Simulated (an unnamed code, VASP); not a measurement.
This is a calculation of Ba for the unnamed code.

File input.yaml:

```yaml
crystal:
  lattice:
    - [0.0, 3.2326650028, 3.2326650028]
    - [3.2326650028, 0.0, 3.2326650028]
    - [3.2326650028, 3.2326650028, 0.0]
  atoms:
    - { symbol: Ba, position: [0.0, 0.0, 0.0] }
kpoints:
  mp_grid: { grid: [7, 7, 7] }
scf:
  occupations: { method: fermi_dirac, width: 0.05 }
hamiltonian:
  xc: rpbe
  pseudopotentials: { kind: all_electron, lapw: { basis_error: 0.001 } }
output:
  forces: true
  stress: true
relax:
  f_tol: 0.02
  max_steps: 60
  cell: {}
```

Potentials or basis: all-electron LAPW, scalar-relativistic.

Launch:

```console
$ dft run input.yaml --threads 1 --pin off --max-ram 3072MiB --backend cpu --events-out ev --progress --plain --runs-dir out
```

Problem. Set up the same calculation for VASP 6.6.1. Potentials there: VASP PAW PBE potentials, release 64 (Ba_sv).

Solution. As run (the cutoff follows the program's own potentials):

File INCAR:

```
PREC = Accurate ; ENCUT = 600
EDIFF = 1E-6 ; ISMEAR = -1
SIGMA = 0.05 ; LREAL = F
LASPH = T ; NELM = 80
ALGO = Normal ; ISIF = 3
LWAVE = F ; LCHARG = F
GGA = RP ; IBRION = 2
NSW = 80 ; EDIFFG = -0.02
```

KPOINTS

```
Automatic mesh
0
Gamma
  7 7 7
```

File POSCAR:

```
Ba
1.0
    0.0000000000      3.2326650028      3.2326650028
    3.2326650028      0.0000000000      3.2326650028
    3.2326650028      3.2326650028      0.0000000000
Ba
1
Direct
    0.0000000000      0.0000000000      0.0000000000
```

Potentials or basis: VASP PAW PBE potentials, release 64 (Ba_sv).

Run with:

```sh
$ cat potpaw_PBE.64/Ba_sv/POTCAR > POTCAR
$ mpirun -np 1 vasp_std > vasp.out
```

Both were run:

|  | VASP | unnamed code | unnamed code less VASP |
| --- | --- | --- | --- |
| relaxed volume (Å³/atom) | 70.43 | 69.92 | -0.506 |
| relaxed length of the cell vector where the two differ most in proportion (Å) | 4.635 | 4.624 | -0.0111 |

VASP's potentials were made for PBE, not for RPBE. The unnamed code ran all-electron here, and VASP with PAW potentials.

Neither program's run includes spin-orbit coupling.

Time and hardware:

- unnamed code: 4.3 s of wall time on 1 thread of an Arm Neoverse V1, started by `dft run input.yaml --threads 1 --pin off --max-ram 3072MiB --backend cpu --events-out ev --progress --plain --runs-dir out`.

Each run was timed once on a shared host, so it is rough. The unnamed code's time covers its whole relaxation, of 4 steps. The unnamed code was a development build. These times show the scale of the cost.
